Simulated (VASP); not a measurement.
Runs of VASP 6.6.1 on PbS. The structure is that of space group P-6m2 (No. 187), or close to it. The cells are those of the table. 

```tsv
cell	gap on the mesh (eV)	pressure (GPa)
a = 4.170, b = 4.170, c = 3.862 Å, angles 90.0, 90.0, 120.0°, 2 atoms	none	-5.3
a = 4.006, b = 4.006, c = 3.711 Å, angles 90.0, 90.0, 120.0°, 2 atoms	none	0.3
a = 4.090, b = 4.090, c = 3.788 Å, angles 90.0, 90.0, 120.0°, 2 atoms	none	-3.0
a = 4.062, b = 4.062, c = 3.763 Å, angles 90.0, 90.0, 120.0°, 2 atoms	none	-2.0
a = 4.034, b = 4.034, c = 3.737 Å, angles 90.0, 90.0, 120.0°, 2 atoms	none	-0.9
a = 4.144, b = 4.144, c = 3.838 Å, angles 90.0, 90.0, 120.0°, 2 atoms	none	(a)
a = 4.117, b = 4.117, c = 3.813 Å, angles 90.0, 90.0, 120.0°, 2 atoms	none	(b)
```

Alike in all rows: task single point; level PBEsol; potentials or basis VASP PAW PBE potentials, release 64 (Pb_d, S); no spin polarisation; k mesh 6 × 6 × 6; cutoff (eV) 500; smearing methfessel-paxton 0.01 eV.

Question: Estimate the missing entries.

Answer: (a) -4.6; (b) -3.9.

Caveats: the PAW data sets were made with another functional, which shifts forces and pressure a little; spin-orbit coupling is left out, which moves the levels of the heavy elements; semilocal functionals underestimate gaps, and a narrow one can read as zero (at least some runs); the cell stands under tension (at least some runs).

A k mesh can miss the band edges, and the runs leave out spin-orbit coupling on Pb.

A gap of «none» marks levels without a gap at the run's occupations.

Timing: 7 timed runs behind this (PBEsol single point; inputs of 2 atoms) took 20 to 25 s of wall time each (median 23 s), on one MPI rank of AMD EPYC 7R13 (Zen 3). Launch command: `mpirun -np 1 vasp_std > vasp.out`. The hosts were shared, so the times are rough.
